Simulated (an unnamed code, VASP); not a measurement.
BN in VASP and in the unnamed code

```
B N
1.0
     0.00000    1.80482    1.80482
     1.80482    0.00000    1.80482
     1.80482    1.80482    0.00000
B N
1 1
Direct
  0.00000 0.00000 0.00000
  0.25000 0.25000 0.25000
```

Alike in both runs: task single point; functional r2SCAN; k mesh 8 × 8 × 8; occupations gaussian, width 0.5 eV; no spin polarisation.

|  | VASP | unnamed code |
| --- | --- | --- |
| version | VASP 6.6.1 | unnamed code |
| potentials or method | VASP PAW PBE potentials, release 64 (B_h, N_h) | plane waves |
| plane-wave cutoff (eV) | 1460 | 500 |
| valence electrons in the cell | 8 | 8 |

The unnamed code gave:

```
gap on the k mesh at the Fermi level (eV) : 5.00
pressure (GPa)                            : 0.0
```

Question: Which values does VASP return?

Answer: gap on the k mesh at the Fermi level (eV): 5.00; pressure (GPa): -0.4.

VASP's potentials were made for PBE, not for r2SCAN.

How long it took:

|  | VASP | unnamed code |
| --- | --- | --- |
| wall time | not given | 0.77 s |
| run on | 1 core | 4 threads |
| processor | AMD EPYC 7R43 (Zen 3) | not recorded |
| launch command | `mpirun -np 1 vasp_std > vasp.out` | `dft run input.yaml --threads 4 --pin off --max-ram 3686MiB --backend cpu --events-out ev --progress --plain --runs-dir out` |

Each run was timed once on a host shared with other jobs, which can slow it. A run may also have computed things that aren't shown. The unnamed code was a development build. These times show the scale of the cost.
